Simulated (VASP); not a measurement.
# Fe (Im-3m) in VASP: single point with PBE

Aim: the single point of Fe with PBE.

All numbers are computed with VASP 6.6.1; they aren't measurements. Logs are shortened: lines on timing, memory, paths and dates and some standing lists are left out, and cuts for length are marked.

## 1. The cell of the first run

The structure is cubic, space group Im-3m (No. 229). The conventional cell has a = 2.832 Å, b = 2.832 Å, c = 2.832 Å, α = 90.00°, β = 90.00°, γ = 90.00°. Within 3.2 Å of Fe (site symmetry m-3m) lie 14 Fe at 2.45 to 2.83 Å.

## 2. Single point, PBE, collinear spin, ferromagnetic start

File INCAR:

```
SYSTEM = Fe
PREC = Accurate
ENCUT = 600
EDIFF = 1E-6
ISMEAR = 0
SIGMA = 0.1
LREAL = .False.
LASPH = .True.
NELM = 200
ALGO = Normal
ISIF = 2
LWAVE = .False.
LCHARG = .True.
ISPIN = 2
MAGMOM = -2
LORBIT = 11
LMAXMIX = 4
GGA = PE
LELF = .True.
LVHAR = .True.
NBANDS = 14
GGA_COMPAT = .False.
```

File KPOINTS:

```
regular mesh
0
Gamma
  20 20 20
  0 0 0
```

File POSCAR:

```
Fe
1.0
   -1.4159448899      1.4159448899      1.4159448899
    1.4159448899     -1.4159448899      1.4159448899
    1.4159448899      1.4159448899     -1.4159448899
Fe
1
Direct
    0.0000000000      0.0000000000      0.0000000000
```

Potentials or basis: VASP PAW PBE potentials, release 64 (Fe).

Command:

```bash
$ cat potpaw_PBE.64/Fe/POTCAR > POTCAR
$ mpirun -np 1 vasp_std > vasp.out
```

OUTCAR:

```text
SYSTEM = Fe
   PREC = Accurate
   ENCUT = 600
   EDIFF = 1E-6
   ISMEAR = 0
   LREAL = .False.
   LASPH = .True.
   NELM = 200
   ISIF = 2
   ISPIN = 2
   LORBIT = 11
   GGA = PE

 ion  position               nearest neighbor table
   1  0.000  0.000  0.000-

  LATTYP: Found a body centered cubic cell.
 ALAT       =     2.8318897798

  Lattice vectors:

 A1 = (  -1.4159448899,   1.4159448899,   1.4159448899)
 A2 = (   1.4159448899,  -1.4159448899,   1.4159448899)
 A3 = (   1.4159448899,   1.4159448899,  -1.4159448899)

Analysis of symmetry for initial positions (statically):
=====================================================================
 Subroutine PRICEL returns:
 Original cell was already a primitive cell.

 Routine SETGRP: Setting up the symmetry group for a
 body centered cubic supercell.

 Subroutine GETGRP returns: Found 48 space group operations
 (whereof 48 operations were pure point group operations)
 out of a pool of 48 trial point group operations.

The static configuration has the point symmetry O_h .

Analysis of symmetry for dynamics (positions and initial velocities):
=====================================================================
 Subroutine PRICEL returns:
 Original cell was already a primitive cell.

 Routine SETGRP: Setting up the symmetry group for a
 body centered cubic supercell.

 Subroutine GETGRP returns: Found 48 space group operations
 (whereof 48 operations were pure point group operations)
 out of a pool of 48 trial point group operations.

The dynamic configuration has the point symmetry O_h .

Analysis of structural, dynamic, and magnetic symmetry:
=====================================================================
 Subroutine PRICEL returns:
 Original cell was already a primitive cell.

 Routine SETGRP: Setting up the symmetry group for a
 body centered cubic supercell.

 Subroutine GETGRP returns: Found 48 space group operations
 (whereof 48 operations were pure point group operations)
 out of a pool of 48 trial point group operations.

The overall configuration has the point symmetry O_h .

 Subroutine INISYM returns: Found 48 space group operations
 (whereof 48 operations are pure point group operations),
 and found     1 'primitive' translations

----------------------------------------------------------------------------------------

                                     Primitive cell

  volume of cell :      11.3553

  direct lattice vectors                    reciprocal lattice vectors
    -1.415944890  1.415944890  1.415944890     0.000000000  0.353121088  0.353121088
     1.415944890 -1.415944890  1.415944890     0.353121088  0.000000000  0.353121088
     1.415944890  1.415944890 -1.415944890     0.353121088  0.353121088  0.000000000

  length of vectors
     2.452488490  2.452488490  2.452488490     0.499388632  0.499388632  0.499388632

  position of ions in fractional coordinates (direct lattice)
     0.000000000  0.000000000  0.000000000

  ion indices of the primitive-cell ions
   primitive index   ion index
                 1           1

----------------------------------------------------------------------------------------

 KPOINTS: regular mesh

Automatic generation of k-mesh.
 Grid dimensions read from file:
 generate k-points for:   20   20   20

 Generating k-lattice:

  Cartesian coordinates                     Fractional coordinates (reciprocal lattice)
     0.000000000  0.017656054  0.017656054     0.050000000  0.000000000  0.000000000
     0.017656054  0.000000000  0.017656054     0.000000000  0.050000000  0.000000000
     0.017656054  0.017656054  0.000000000     0.000000000  0.000000000  0.050000000

  Length of vectors
     0.024969432  0.024969432  0.024969432

  Shift w.r.t. Gamma in fractional coordinates (k-lattice)
     0.000000000  0.000000000  0.000000000

 Subroutine IBZKPT returns following result:
 ===========================================

 Found    256 irreducible k-points:

 Following reciprocal coordinates:
            Coordinates               Weight
  0.000000  0.000000  0.000000      1.000000
  0.050000  0.000000  0.000000     12.000000
  0.100000  0.000000  0.000000     12.000000
  0.150000  0.000000  0.000000     12.000000
  0.200000  0.000000  0.000000     12.000000
  0.250000  0.000000  0.000000     12.000000
[... 16 lines left out ...]
  0.200000  0.100000 -0.000000     48.000000
  0.250000  0.100000 -0.000000     48.000000
 [... further k-points ...]
   k-points           NKPTS =    256   k-points in BZ     NKDIM =    256   number of bands    NBANDS=     14
   number of dos      NEDOS =    301   number of ions     NIONS =      1
   total plane-waves  NPLWV =   8000
   dimension x,y,z NGX =    20 NGY =   20 NGZ =   20
   dimension x,y,z NGXF=    40 NGYF=   40 NGZF=   40
   ions per type =               1
   NGX,Y,Z   is equivalent  to a cutoff of  13.56, 13.56, 13.56 a.u.
   NGXF,Y,Z  is equivalent  to a cutoff of  27.11, 27.11, 27.11 a.u.
 SYSTEM =  Fe
   PREC   = accura    normal or accurate (medium, high low for compatibility)
   ISTART =      0    job   : 0-new  1-cont  2-samecut
   ICHARG =      2    charge: 1-file 2-atom 10-const
   ISPIN  =      2    spin polarized calculation?
   LNONCOLLINEAR =      F non collinear calculations
   LSORBIT =      F    spin-orbit coupling
   LASPH  =      T    aspherical Exc in radial PAW
   ENCUT  =  600.0 eV  44.10 Ry    6.64 a.u.   4.90  4.90  4.90*2*pi/ulx,y,z
   NELM   =    200;   NELMIN=  2; NELMDL= -5     # of ELM steps
   EDIFF  = 0.1E-05   stopping-criterion for ELM
   LREAL  =      F    real-space projection
   EDIFFG = 0.1E-04   stopping-criterion for IOM
   NSW    =      0    number of steps for IOM
   IBRION =     -1    ionic relax: 0-MD 1-quasi-New 2-CG
   NFREE  =      0    steps in history (QN), initial steepest desc. (CG)
   ISIF   =      2    stress and relaxation
   ISYM   =      2    0-nonsym 1-usesym 2-fastsym
   POTIM  = 0.5000    time-step for ionic-motion
   TEBEG  =    0.0;   TEEND  =   0.0 temperature during run
   PSTRESS=    0.0 pullay stress
   NELECT =       8.0000    total number of electrons
   NUPDOWN=      -1.0000    fix difference up-down
   EMIN   =  10.00;   EMAX   =-10.00  energy-range for DOS
   EFERMI =   0.00;   METHOD = LEGACY
   ISMEAR =     0;   SIGMA  =   0.10  broadening in eV -4-tet -1-fermi 0-gaus
   EFERMI_NEDOS =   21; number of points for ismear=-14 and -15
   IALGO  =     38    algorithm
   IMIX   =      4    mixing-type and parameters
     AMIX     =   0.40;   BMIX     =  1.00
     AMIX_MAG =   1.60;   BMIX_MAG =  1.00
  volume/ion in A,a.u.               =      11.36        76.63
  Fermi-wavevector in a.u.,A,eV,Ry     =   1.456706  2.752775 28.871446  2.121991
  Thomas-Fermi vector in A             =   2.573593
   LORBIT       =     11    0 simple, 1 ext, 2 COOP (PROOUT), +10 PAW based schemes
   GGA     = PE    functional components
   LHFCALC =     F    Hartree Fock is set to
   AEXX    =    0.0000 exact exchange contribution
   IVDW    =     0    specifies the selected vdW correction
   LEPSILON=     F    determine dielectric tensor
   LRPA    =     F    only Hartree local field effects (RPA)
 spin polarized calculation
 Gauss-broadening in eV      SIGMA  =   0.10
  energy-cutoff  :      600.00
  volume of cell :       11.36
 maximum number of plane-waves:       394
   NGX =  9   NGY =  9   NGZ =  9

 number of electron       8.0000006 magnetization      -2.1968239

 Free energy of the ion-electron system (eV)
  ---------------------------------------------------
  ext. energy  EPLUGINS =         0.00000000
  ---------------------------------------------------
  free energy    TOTEN  =        -8.24474162 eV

  energy without entropy =       -8.23942118  energy(sigma->0) =       -8.24208140

 E-fermi :   5.8241     XC(G=0): -13.1196

 val. band max:        5.8220758834   @ k =  -0.4500  -0.4500   0.3000
 cond. band min:       5.8254751320   @ k =  -0.4000   0.5000   0.1500
 fundamental gap:      0.0033992486
 Fermi energy:         5.8241157910

 spin component 1

 k-point     1 :       0.0000    0.0000    0.0000
  band No.  band energies     occupation
      1      -2.4393      1.00000
      2       5.4346      1.00000
      3       5.4348      1.00000
      4       5.4348      1.00000
      5       7.4890      0.00000
      6       7.4892      0.00000
      7      30.6038      0.00000
      8      30.6038      0.00000
      9      30.6038      0.00000
     10      36.1373      0.00000
     11      36.1374      0.00000
     12      38.9026      0.00000
     13      38.9026      0.00000
     14      38.9027      0.00000
[... 375 lines left out ...]
 k-point    24 :       0.2500    0.1000   -0.0000
  band No.  band energies     occupation
      1       0.9847      1.00000
      2       4.5715      1.00000
      3       4.8756      1.00000
      4       7.0826      0.00000
      5       7.4970      0.00000
      6       7.7461      0.00000
      7      20.2715      0.00000
      8      24.4039      0.00000
      9      28.0527      0.00000
     10      31.1646      0.00000
     11      35.8489      0.00000
     12      37.1707      0.00000
     13      42.7581      0.00000
     14      45.0599      0.00000

 [... further k-points ...]

 spin component 2

 k-point     1 :       0.0000    0.0000    0.0000
  band No.  band energies     occupation
      1      -2.6075      1.00000
      2       3.5188      1.00000
      3       3.5188      1.00000
      4       3.5188      1.00000
      5       4.7307      1.00000
      6       4.7307      1.00000
      7      30.8553      0.00000
      8      30.8553      0.00000
      9      30.8553      0.00000
     10      35.9415      0.00000
     11      35.9415      0.00000
     12      38.2433      0.00000
     13      38.2433      0.00000
     14      38.2433      0.00000
[... 375 lines left out ...]
 k-point    24 :       0.2500    0.1000   -0.0000
  band No.  band energies     occupation
      1       0.5488      1.00000
      2       2.8026      1.00000
      3       3.2596      1.00000
      4       4.5627      1.00000
      5       4.9297      1.00000
      6       5.5352      0.99998
      7      19.5194      0.00000
      8      24.0030      0.00000
      9      27.4833      0.00000
     10      30.9412      0.00000
     11      35.3503      0.00000
     12      36.8363      0.00000
     13      42.5311      0.00000
     14      44.6059      0.00000

 [... further k-points ...]

------------------------ aborting loop because EDIFF is reached ----------------------------------------

  FORCE on cell =-STRESS in cart. coord.  units (eV):
  Direction    XX          YY          ZZ          XY          YZ          ZX
  --------------------------------------------------------------------------------------
  -------------------------------------------------------------------------------------
  Total        0.0029342      0.0029342      0.0029342      0.0000000      0.0000000      0.0000000
  in kB        0.4139998      0.4139998      0.4139998      0.0000000      0.0000000      0.0000000
  external PRESSURE =       0.4139998 kB  Pullay stress =       0.0000000 kB

 VOLUME and BASIS-vectors are now :
 -----------------------------------------------------------------------------
  energy-cutoff  :      600.00
  volume of cell :       11.36
      direct lattice vectors                 reciprocal lattice vectors
    -1.415944890  1.415944890  1.415944890     0.000000000  0.353121088  0.353121088
     1.415944890 -1.415944890  1.415944890     0.353121088  0.000000000  0.353121088
     1.415944890  1.415944890 -1.415944890     0.353121088  0.353121088  0.000000000

 POSITION                                       TOTAL-FORCE (eV/Angst)
 -----------------------------------------------------------------------------------
      0.00000      0.00000      0.00000        -0.000000      0.000000     -0.000000
 -----------------------------------------------------------------------------------
    total drift:                                0.000000     -0.000000      0.000000

  FREE ENERGIE OF THE ION-ELECTRON SYSTEM (eV)
  ---------------------------------------------------
  free  energy   TOTEN  =        -8.2447416178 eV

  energy  without entropy=       -8.2394211814  energy(sigma->0) =       -8.24208140

 total charge

# of ion       s       p       d       tot
------------------------------------------
    1        0.488   0.542   6.239   7.269

 magnetization (x)

# of ion       s       p       d       tot
------------------------------------------
    1        0.013   0.056  -2.262  -2.194
```

It took 84 s on 1 thread of Intel Xeon 8481C, shared host; peak memory 0.19 GiB.

Results:

| Property | Result |
| --- | --- |
| Free energy | -8.2447 eV |
| Pressure | 0.0 GPa |
| Net moment | -2.20 μB per cell |
| Site moments | Fe -2.19 μB |
| Valence electrons inside the program's atomic spheres | Fe 7.27 |
